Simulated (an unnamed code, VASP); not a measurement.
# GaN in VASP and in the unnamed code

```xyz
2
Lattice="3.2594 0.0000 0.0000 -1.6297 2.8227 0.0000 0.0000 0.0000 21.3200" Properties=species:S:1:pos:R:3 pbc="T T T"
Ga    0.0000    1.8818   13.9581
N     1.6297    0.9409   13.9889
```

Alike in both runs: task single point; functional PBE; dispersion D4; k mesh 12 × 12 × 1; occupations gaussian, width 0.04 eV; no spin polarisation.

```csv
,VASP,unnamed code
version,VASP 6.6.1,unnamed code
potentials or method,"VASP PAW PBE potentials, release 64 (Ga_d, N)","scalar-relativistic, plane waves, PAW"
plane-wave cutoff (eV),520,420
valence electrons in the cell,18,18
```

The unnamed code gave:

* gap on the k mesh at the Fermi level (eV): 1.88
* least direct gap on the mesh (eV): 2.28
* rms of the force components (eV/Å): 0.067

Q: What did VASP give for the same quantities?

A: gap on the k mesh at the Fermi level (eV): 1.88; least direct gap on the mesh (eV): 2.29; rms of the force components (eV/Å): 0.068.

Atom by atom the forces differ by 0.001 eV/Å (rms over components). The unnamed code's warnings: xc potential rough in thin density.

Time and hardware:

- unnamed code: 3.1 s of wall time on 2 threads of an AMD EPYC 7R43 (Zen 3), started by `dft run input.yaml --threads 2 --pin off --max-ram 5120MiB --backend cpu --events-out ev --progress --plain --runs-dir out`.

Each time is that of a single run on a shared host, so it is rough. A run may also have computed things that aren't shown. The unnamed code was a development build.
